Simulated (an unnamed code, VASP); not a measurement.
ZnO in VASP and in the unnamed code

```
CELL_PARAMETERS angstrom
3.23535 0.00000 0.00000
-1.61768 2.80190 0.00000
0.00000 0.00000 5.21091
ATOMIC_POSITIONS crystal
Zn 0.33333 0.66667 0.49966
Zn 0.66667 0.33333 0.99966
O 0.66667 0.33333 0.37935
O 0.33333 0.66667 0.87935
```

Alike in both runs: task single point; functional PBE; k mesh 6 × 6 × 4; no spin polarisation.

|  | VASP | unnamed code |
| --- | --- | --- |
| version | VASP 6.6.1 | unnamed code |
| potentials or method | VASP PAW PBE potentials, release 64 (Zn, O_h) | plane waves |
| plane-wave cutoff (eV) | 1340 | 750 |
| occupations | gaussian, width 0.01 eV | fixed |
| valence electrons in the cell | 36 | 36 |

The unnamed code gave:

- gap on the k mesh at the Fermi level (eV): 0.81
- pressure (GPa): 6.0
- traceless stress, the component that is largest in VASP (GPa): 0.07

Q: Estimate VASP's values.

A: gap on the k mesh at the Fermi level (eV): 0.79; pressure (GPa): 7.0; traceless stress, the component that is largest in VASP (GPa): 0.06.

Cost of the runs:

|  | VASP | unnamed code |
| --- | --- | --- |
| wall time | not given | 3.4 s |
| run on | 1 core | 4 threads |
| processor | Intel Xeon 6975P-C (Granite Rapids) | Arm Neoverse N1 |
| launch command | `mpirun -np 1 vasp_std > vasp.out` | `dft run input.yaml --threads 4 --pin off --max-ram 3686MiB --backend cpu --events-out ev --progress --plain --runs-dir out` |

Each time is that of a single run on a host shared with other jobs, which can slow it. A run may also have computed things that aren't shown. The unnamed code was a development build.
